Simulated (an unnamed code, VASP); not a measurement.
## Two plane-wave programs on MoS2

The input INCAR:

```
PREC = Accurate ; ENCUT = 600
EDIFF = 1E-7 ; ISMEAR = -1
SIGMA = 0.05 ; LREAL = F
LASPH = T ; NELM = 80
ALGO = Normal ; ISIF = 3
LWAVE = F ; LCHARG = F
GGA = B5 ; ALDAX = 1.0
AGGAX = 1.0 ; AGGAC = 1.0
ALDAC = 0.0 ; IBRION = 2
NSW = 60 ; EDIFFG = -0.01
```

The input KPOINTS:

```
Automatic mesh
0
Gamma
  9 9 4
```

File POSCAR:

```
MoS2
1.0
    3.2274645616      0.0000000000      0.0000000000
   -1.6137322808      2.7950663001      0.0000000000
    0.0000000000      0.0000000000      6.3124734200
Mo S
1 2
Direct
    0.0000000000      0.0000000000      0.5000000000
    0.6666666667      0.3333333333      0.7446806800
    0.3333333333      0.6666666667      0.2553193200
```

File input.yaml:

```yaml
crystal:
  lattice:
    - [3.2274645616, 0.0, 0.0]
    - [-1.6137322808, 2.7950663001, 0.0]
    - [0.0, 0.0, 6.31247342]
  atoms:
    - { symbol: Mo, position: [0.0, 0.0, 0.5] }
    - { symbol: S, position: [0.6666666667, 0.3333333333, 0.74468068] }
    - { symbol: S, position: [0.3333333333, 0.6666666667, 0.25531932] }
hamiltonian:
  xc: blyp
  pseudopotentials: { kind: paw }
kpoints:
  mp_grid: { grid: [9, 9, 4] }
scf:
  occupations: { method: fermi_dirac, width: 0.05 }
output:
  forces: true
  stress: true
relax:
  f_tol: 0.01
  max_steps: 40
  cell: { stress_tol: 0.05 }
```

Alike in both runs: task relaxation of cell and atoms; functional BLYP; k mesh 9 × 9 × 4; occupations fermi-dirac, width 0.05 eV; no spin polarisation.

```csv
,VASP,unnamed code
version,VASP 6.6.1,unnamed code
potentials or method,"VASP PAW PBE potentials, release 64 (Mo_sv, S)",unnamed-code PAW
plane-wave cutoff (eV),600,420
valence electrons in the cell,26,26
```

```csv
,VASP,unnamed code,unnamed code less VASP
relaxed volume (Å³/atom),23.53,29.81,+6.282
relaxed cell length with the largest relative difference (Å),7.440,9.425,+1.9859
```

VASP's potentials were made for PBE, not for BLYP. One of these differences is far larger than is usual between the two programs; its cause wasn't traced.

Noted on VASP's run: the volume moved by over 15 %. Noted on the unnamed code's run: the volume moved by over 15 %; the plane-wave basis is chosen anew once the cell has moved, so the energies of steps on either side of that aren't comparable.

Cost of the runs:

- unnamed code: 69 s of wall time on 2 threads of an Intel Xeon at 2.5 GHz (Skylake/Cascade Lake), started by `dft run input.yaml --threads 2 --pin off --max-ram 5632MiB --backend cpu --events-out ev --progress --plain --runs-dir out`.

Each time is that of a single run on a shared host, so it is rough. The unnamed code's time covers its whole relaxation, of 26 steps. The unnamed code was a development build. These times show the scale of the cost.
